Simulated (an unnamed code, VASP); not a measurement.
**ZrTaN in VASP and in the unnamed code**

INCAR

```
SYSTEM = ZrTaN
ALGO = Normal
EDIFF = 1E-7
EDIFFG = -0.04
ENCUT = 600
GGA = PE
IBRION = 2
ISIF = 3
ISMEAR = 0
LASPH = .TRUE.
LCHARG = .FALSE.
LREAL = .FALSE.
LWAVE = .FALSE.
NELM = 80
NSW = 90
PREC = Accurate
SIGMA = 0.1
```

Contents of KPOINTS:

```
k-points
0
G
  6 6 2
  0 0 0
```

File POSCAR:

```
ZrTaN
1.0
    3.0698144200      0.0000000000      0.0000000000
    0.0000000000      3.0698144200      0.0000000000
    0.0000000000      0.0000000000      7.8028167300
Zr Ta N
2 2 2
Direct
    0.0000000000      0.5000000000      0.6647710200
    0.5000000000      0.0000000000      0.3352289800
    0.5000000000      0.0000000000      0.9026290200
    0.0000000000      0.5000000000      0.0973709800
    0.0000000000      0.5000000000      0.3764100100
    0.5000000000      0.0000000000      0.6235899900
```

Input for the unnamed code:

```yaml
crystal:
  lattice:
    - [3.06981442, 0.0, 0.0]
    - [0.0, 3.06981442, 0.0]
    - [0.0, 0.0, 7.80281673]
  atoms:
    - { symbol: Zr, position: [0.0, 0.5, 0.66477102] }
    - { symbol: Zr, position: [0.5, 0.0, 0.33522898] }
    - { symbol: Ta, position: [0.5, 0.0, 0.90262902] }
    - { symbol: Ta, position: [0.0, 0.5, 0.09737098] }
    - { symbol: "N", position: [0.0, 0.5, 0.37641001] }
    - { symbol: "N", position: [0.5, 0.0, 0.62358999] }
basis:
  ecutwfc: 420
kpoints:
  mp_grid: { grid: [6, 6, 2] }
hamiltonian:
  xc: pbe
scf:
  occupations: { method: gaussian, width: 0.1 }
  lower_state_search: "off"
output:
  forces: true
  stress: true
  eigenvalues: true
relax:
  adjacent_minimum: "off"
  f_tol: 0.04
  max_steps: 70
  cell: { stress_tol: 0.4 }
```

Change from the starting cell: species swapped into the TaMoN type (P4/nmm, No. 129).

Alike in both runs: task relaxation of cell and atoms; functional PBE; k mesh 6 × 6 × 2; occupations gaussian, width 0.1 eV; no spin polarisation.

```csv
,VASP,unnamed code
version,VASP 6.6.1,unnamed code
potentials or method,"VASP PAW PBE potentials, release 64 (Zr_sv, Ta_pv, N), cutoff 600 eV","scalar-relativistic, plane waves, PAW"
valence electrons in the cell,56,60
```

VASP gave:

```
gap on the k mesh at the Fermi level, each at its own relaxed structure (eV) : none
relaxed volume (Å³/atom)                                                     : 14.61
relaxed cell length with the largest relative difference (Å)                 : 7.907
```

Estimate the unnamed code's values.

gap on the k mesh at the Fermi level, each at its own relaxed structure (eV): none; relaxed volume (Å³/atom): 14.61; relaxed cell length with the largest relative difference (Å): 7.904.

A gap of «none» marks a metal or a gap that the smearing closes. VASP's potentials hold 56 valence electrons a cell and the unnamed code's 60, so a difference there can come from the potentials and not from the codes.

The k mesh is coarse, so the values compare programs but aren't converged. Spin-orbit coupling is off throughout. Noted on VASP's run: the volume moved by over 15 %.

Cost of the runs:

|  | VASP | unnamed code |
| --- | --- | --- |
| wall time | not given | 48 s |
| run on | 1 core | 1 thread |
| processor | Intel Xeon 6975P-C (Granite Rapids) | Arm Neoverse V1 |
| launch command | `mpirun -np 1 vasp_std > vasp.out` | `dft run input.yaml --threads 1 --pin off --max-ram 2560MiB --backend cpu --events-out ev --progress --plain --runs-dir out` |

Each time is that of a single run on a shared host, so it is rough. The unnamed code's time covers its whole relaxation, of 11 steps. The unnamed code was a development build.
